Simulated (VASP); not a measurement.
Wanted: the native input for a VASP 6.6.1 run.

- Task: single point
- Functional: PBE
- Potentials or basis: VASP PAW PBE potentials, release 64 (Ti_sv, Te)
- Cutoff: 500 eV
- k mesh: 5 × 5 × 5
- Occupations: gaussian, width 0.05 eV
- Spin: collinear spin
- Starting moments: [1.95, -0.03] μB
- Hubbard terms: Ti d U = 8.0 eV, J = 0.5 eV
- Dipole correction: no
- LDAUTYPE: 1
- Hund's J: 0.5
- Further INCAR settings: ALGO = Normal; EDIFF = 1e-06; NBANDS = 20

The structure of TiTe lies in POSCAR:

```
TiTe
1.0
    0.0000000000      3.0500668100      3.0500668100
    3.0500668100      0.0000000000      3.0500668100
    3.0500668100      3.0500668100      0.0000000000
Ti Te
1 1
Direct
    0.5000000000      0.5000000000      0.5000000000
    0.0000000000      0.0000000000      0.0000000000
```

One way to write it, as run:

INCAR

```
SYSTEM = TiTe
PREC = Accurate
ENCUT = 500
EDIFF = 1E-6
ISMEAR = 0
SIGMA = 0.05
LREAL = .FALSE.
LASPH = .TRUE.
NELM = 200
ALGO = Normal
ISIF = 2
LWAVE = .FALSE.
LCHARG = .FALSE.
ISPIN = 2
MAGMOM = 1.95 -0.03
LORBIT = 11
LMAXMIX = 4
LDAU = .TRUE.
LDAUTYPE = 1
LDAUL = 2 -1
LDAUU = 8 0
LDAUJ = 0.5 0
LDAUPRINT = 1
GGA = PE
NBANDS = 20
GGA_COMPAT = .FALSE.
```

KPOINTS

```
regular mesh
0
G
  5 5 5
  0 0 0
```

Potentials or basis: VASP PAW PBE potentials, release 64 (Ti_sv, Te).

Command:

```sh
$ cat potpaw_PBE.64/Ti_sv/POTCAR potpaw_PBE.64/Te/POTCAR > POTCAR
$ mpirun -np 1 vasp_std > vasp.out
```

It gave:

```yaml
Pressure: -1.3 GPa
Band_gap_on_the_k_mesh: zero (filled and empty bands overlap)
Net_moment: 2.00 μB per cell
Site_moments: Ti +1.72; Te -0.10 μB
Valence_electrons_inside_the_program's_atomic_spheres: Ti 10.03; Te 3.47
```

Caveat: spin-orbit coupling is left out, which moves the levels of the heavy elements; the U is typed as a test and isn't derived for this compound.

It took 13 s on 1 thread of Intel(R) Xeon(R) 6975P-C (Granite Rapids), with other jobs on the host, peak memory 0.2 GiB.
